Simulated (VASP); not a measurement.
The system is HfO2.

```
CELL_PARAMETERS angstrom
0.00000 2.51500 2.51500
2.51500 0.00000 2.51500
2.51500 2.51500 0.00000
ATOMIC_POSITIONS crystal
Hf 0.00000 0.00000 0.00000
O 0.25000 0.25000 0.25000
O 0.75000 0.75000 0.75000
```

* Program: VASP 6.6.1
* Task: relaxation of cell and atoms
* Functional: LDA
* Potentials or basis: VASP PAW LDA potentials, release 64 (Hf_pv, O)
* Cutoff: 600 eV
* k mesh: 8 × 8 × 8
* Occupations: gaussian, width 0.02 eV
* Spin: no spin polarisation

At the start: pressure -8.1 GPa; volume 10.61 Å³/atom.

Where does the relaxation end?

Over 6 steps the energy falls by 8.1 meV/atom and the volume is 10.29 Å³/atom (-2.9 %); space group Fm-3m (No. 225, to 0.1 Å) before and after.

The path:
| step | energy change (eV) | largest force (eV/Å) | pressure (GPa) | volume (Å³) |
| --- | --- | --- | --- | --- |
| 1 | 0.0000 | 0.0000 | -8.11 | 31.82 |
| 2 | 0.0446 | 0.0000 | 15.68 | 29.41 |
| 3 | -0.0243 | 0.0000 | -0.12 | 30.89 |
| 4 | -0.0243 | 0.0000 | 0.04 | 30.87 |
| 5 | -0.0243 | 0.0000 | -0.05 | 30.88 |
| 6 | -0.0243 | 0.0000 | 0.00 | 30.88 |

Final structure:
```
Hf O
1.0
     0.00000    2.49006    2.49006
     2.49006    0.00000    2.49006
     2.49006    2.49006    0.00000
Hf O
1 2
Direct
  0.00000 0.00000 0.00000
  0.25000 0.25000 0.25000
  0.75000 0.75000 0.75000
```

The LDA cell relaxation behind this (3 atoms in its input) took 88 s of wall time on one MPI rank of Intel Xeon (Emerald Rapids). The command was `mpirun -np 1 vasp_std > vasp.out`. The host was shared with other jobs, which can slow a run.
